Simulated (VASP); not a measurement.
A run of VASP 6.6.1 is set up as follows.

File INCAR:

```
SYSTEM = InSe
PREC = Accurate ; ENCUT = 520
EDIFF = 1E-7 ; ISMEAR = 0
SIGMA = 0.02 ; LREAL = .FALSE.
LASPH = .TRUE. ; NELM = 80
ALGO = Normal ; ISIF = 2
LWAVE = .FALSE. ; LCHARG = .FALSE.
GGA = PE ; IVDW = 12
NBANDS = 27
```

KPOINTS

```
regular mesh
0
G
  6 6 6
  0 0 0
```

The input POSCAR:

```
InSe
1.0
    5.9467279051     -2.0697085678      0.0164507330
    5.9467279051      2.0697085678      0.0164507330
   -1.6089252820      0.0000000000      4.1943945921
In Se
2 2
Direct
    0.8848544748      0.8848544748      0.0193102444
    0.1151455252      0.1151455252      0.9806897556
    0.6527465024      0.6527465024      0.6332834003
    0.3472534976      0.3472534976      0.3667165997
```

Potentials or basis: VASP PAW PBE potentials, release 64 (In_d, Se).

Run with:

```sh
$ cat potpaw_PBE.64/In_d/POTCAR potpaw_PBE.64/Se/POTCAR > POTCAR
$ mpirun -np 1 vasp_std > vasp.out
```

Predict the band gap on the k mesh.

0.69 eV (least direct gap 1.07 eV).

Estimate the pressure.

0.1 GPa.

Estimate the dispersion energy per atom.

-0.344 eV.

Forces in eV/Å, atoms in the order of the input:
```
In   0.011  0.000 -0.005
In  -0.011  0.000  0.005
Se   0.006  0.000 -0.009
Se  -0.006  0.000  0.009
```

Caveat: spin-orbit coupling is left out, which moves the levels of the heavy elements. A k mesh can miss the band edges.

The PBE+D3(BJ) single point behind this (4 atoms in its input) took 1.9 min of wall time on one MPI rank of Intel Xeon 6975P-C (Granite Rapids). The host was shared with other jobs, which can slow a run.
